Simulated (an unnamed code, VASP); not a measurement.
## P: VASP beside the unnamed code

The input POSCAR:

```
P
1.0
    1.6739534227      0.9664574592      3.0357896117
   -1.6739534227      0.9664574592      3.0357896117
    0.0000000000     -1.9329149184      3.0357896117
P
2
Direct
    0.2270802500      0.2270802500      0.2270802500
    0.7729197500      0.7729197500      0.7729197500
```

The input INCAR.step1:

```
ALGO     = Normal         # electronic algorithm
EDIFF    = 1E-4           # SCF threshold, eV
ENCUT    = 520            # plane-wave cutoff, eV
GGA      = PE             # functional
ISMEAR   = 0              # smearing method
LASPH    = T              # aspherical terms in the spheres
LCHARG   = F              # write CHGCAR
LREAL    = F              # projectors in reciprocal space
LWAVE    = T              # write WAVECAR
NBANDS   = 12             # bands
NELM     = 60             # most SCF steps
PREC     = Accurate       # precision mode
SIGMA    = 0.15           # smearing width, eV
```

Contents of INCAR.step2:

```
ALGO     = Normal         # electronic algorithm
EDIFF    = 1E-7           # SCF threshold, eV
ENCUT    = 520            # plane-wave cutoff, eV
ISIF     = 2              # what is computed and relaxed
ISMEAR   = 0              # smearing method
ISTART   = 1            
LASPH    = T              # aspherical terms in the spheres
LCHARG   = F              # write CHGCAR
LMIXTAU  = T            
LREAL    = F              # projectors in reciprocal space
LWAVE    = F              # write WAVECAR
METAGGA  = R2SCAN         # meta-GGA
NBANDS   = 12             # bands
NELM     = 60             # most SCF steps
PREC     = Accurate       # precision mode
SIGMA    = 0.15           # smearing width, eV
```

The input KPOINTS:

```
k-points
0
Gamma
  18 18 18
```

Input for the unnamed code:

```yaml
crystal:
  lattice:
    - [1.6739534227, 0.9664574592, 3.0357896117]
    - [-1.6739534227, 0.9664574592, 3.0357896117]
    - [0.0, -1.9329149184, 3.0357896117]
  atoms:
    - { symbol: P, position: [0.22708025, 0.22708025, 0.22708025] }
    - { symbol: P, position: [0.77291975, 0.77291975, 0.77291975] }
basis:
  ecutwfc: 500
kpoints:
  mp_grid: { grid: [18, 18, 18] }
hamiltonian:
  xc: r2scan
scf:
  occupations: { method: gaussian, width: 0.15 }
output:
  forces: true
  stress: true
  eigenvalues: true
```

Change from the starting cell: strain -0.030 along x and y, -0.030 along z, atoms carried along.

Alike in both runs: task single point; functional r2SCAN; k mesh 18 × 18 × 18; occupations gaussian, width 0.15 eV; no spin polarisation.

|  | VASP | unnamed code |
| --- | --- | --- |
| version | VASP 6.6.1 | unnamed code |
| potentials or method | VASP PAW PBE potentials, release 64 (P) | scalar-relativistic, plane waves, PAW |
| plane-wave cutoff (eV) | 520 | 500 |
| valence electrons in the cell | 10 | 10 |

The unnamed code gave:

```
gap on the k mesh at the Fermi level (eV)                     : none
pressure (GPa)                                                : 10.9
traceless stress, the component that is largest in VASP (GPa) : -3.71
rms of the force components (eV/Å)                            : 0.407
```

Question: What did VASP give for the same quantities?

Answer: gap on the k mesh at the Fermi level (eV): none; pressure (GPa): 10.2; traceless stress, the component that is largest in VASP (GPa): -3.46; rms of the force components (eV/Å): 0.349.

VASP's potentials were made for PBE, not for r2SCAN. Atom by atom the forces differ by 0.058 eV/Å (rms over components). A gap of «none» marks a metal or a gap that the smearing closes.

How long it took:

|  | VASP | unnamed code |
| --- | --- | --- |
| wall time | not given | 10 s |
| run on | 1 core | 1 thread |
| processor | Intel Xeon 6975P-C (Granite Rapids) | Intel Xeon 6975P-C (Granite Rapids) |
| launch command | `mpirun -np 1 vasp_std > vasp.out` | `dft run input.yaml --threads 1 --pin off --max-ram 2560MiB --backend cpu --events-out ev --progress --plain --runs-dir out` |

Each time is that of a single run on a host shared with other jobs, which can slow it. A run may also have computed things that aren't shown. The unnamed code was a development build.
